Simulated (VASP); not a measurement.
Wanted: the native input for a VASP 6.6.1 run.

| Quantity | Value |
| --- | --- |
| Task | electric field gradients |
| Functional | PBEsol |
| Potentials or basis | VASP PAW PBE potentials, release 64 (Ce, C) |
| Cutoff | 520 eV |
| k mesh | 12 × 12 × 12 |
| Occupations | fermi-dirac, width 0.03 eV |
| Spin | no spin polarisation |
| Dipole correction | no |
| Further INCAR settings | ALGO = Normal; EDIFF = 1e-08; NBANDS = 15 |

The structure of CeC lies in POSCAR:

```
CeC
1.0
    0.0000000000      2.5960690000      2.5960690000
    2.5960690000      0.0000000000      2.5960690000
    2.5960690000      2.5960690000      0.0000000000
Ce C
1 1
Direct
    0.0000000000      0.0000000000      0.0000000000
    0.5000000000      0.5000000000      0.5000000000
```

These files were run (other wordings do the same):

INCAR

```
SYSTEM = CeC
PREC     = Accurate       ! precision mode
ENCUT    = 520            ! plane-wave cutoff, eV
EDIFF    = 1E-8           ! SCF threshold, eV
ISMEAR   = -1             ! smearing method
SIGMA    = 0.03           ! smearing width, eV
LREAL    = .FALSE.        ! projectors in reciprocal space
LASPH    = .TRUE.         ! aspherical terms in the spheres
NELM     = 200            ! most SCF steps
ALGO     = Normal         ! electronic algorithm
ISIF     = 2              ! what is computed and relaxed
LWAVE    = .FALSE.        ! write WAVECAR
LCHARG   = .FALSE.        ! write CHGCAR
GGA      = PS             ! functional
LEFG     = .TRUE.       
NBANDS   = 15             ! bands
GGA_COMPAT= .FALSE.      
LMAXMIX  = 6              ! l up to which the mixer works
```

KPOINTS

```
Automatic mesh
0
G
  12 12 12
  0 0 0
```

Potentials or basis: VASP PAW PBE potentials, release 64 (Ce, C).

The run is started by

```bash
$ cat potpaw_PBE.64/Ce/POTCAR potpaw_PBE.64/C/POTCAR > POTCAR
$ mpirun -np 1 vasp_std > vasp.out
```

It gave:

```json
{
  "Pressure": "-4.5 GPa",
  "Band gap on the k mesh": "zero (bands 8 and 9 overlap by 0.47 eV)",
  "Largest electric field gradient by atom": "under 0.05 V/Å² on every atom"
}
```

Caveat: the cell stands under tension; the PAW data sets were made with another functional, which shifts forces and pressure a little; spin-orbit coupling is left out, which moves the levels of the heavy elements; semilocal functionals describe open f shells poorly, which spoils levels, moments and volumes.

Run time: 72 s on 1 thread of Intel Xeon 8481C, on a shared host, peak memory 0.2 GiB.
